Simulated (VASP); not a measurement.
Si30Ge (a cell with a defect), 31 atoms in the cell. The cell holds a defect, 31 atoms: a = 9.474 Å, b = 9.474 Å, c = 9.474 Å, α = 109.47°, β = 109.47°, γ = 109.47°. 

| Quantity | Value |
| --- | --- |
| Program | VASP 6.6.1 |
| Task | single point |
| Functional | PBE |
| Potentials or basis | VASP PAW PBE potentials, release 64 (Si, Ge_d) |
| Cutoff | 410 eV |
| k mesh | 1 × 1 × 1 |
| Occupations | fermi-dirac, width 0.01 eV |
| Spin | collinear spin |
| Fixed moment | 1 μB |
| Dipole correction | no |
| Charge | -1 |
| Further INCAR settings | LREAL = Auto; ALGO = Normal; EDIFF = 1e-06; NBANDS = 92; NELECT = 135.0 |

Potentials or basis: VASP PAW PBE potentials, release 64 (Si, Ge_d).

Launch:

```sh
$ cat potpaw_PBE.64/Si/POTCAR potpaw_PBE.64/Ge_d/POTCAR > POTCAR
$ mpirun -np 1 vasp_gam > vasp.out
```

Hardware: 1 thread of Intel Xeon 8481C (shared host).

**Question.** Estimate the wall time of this run.

**Answer.** Run time: 2.7 min on 1 thread of Intel Xeon 8481C (shared host), peak memory 0.72 GiB. Counts: scf iterations 16, k points 1.
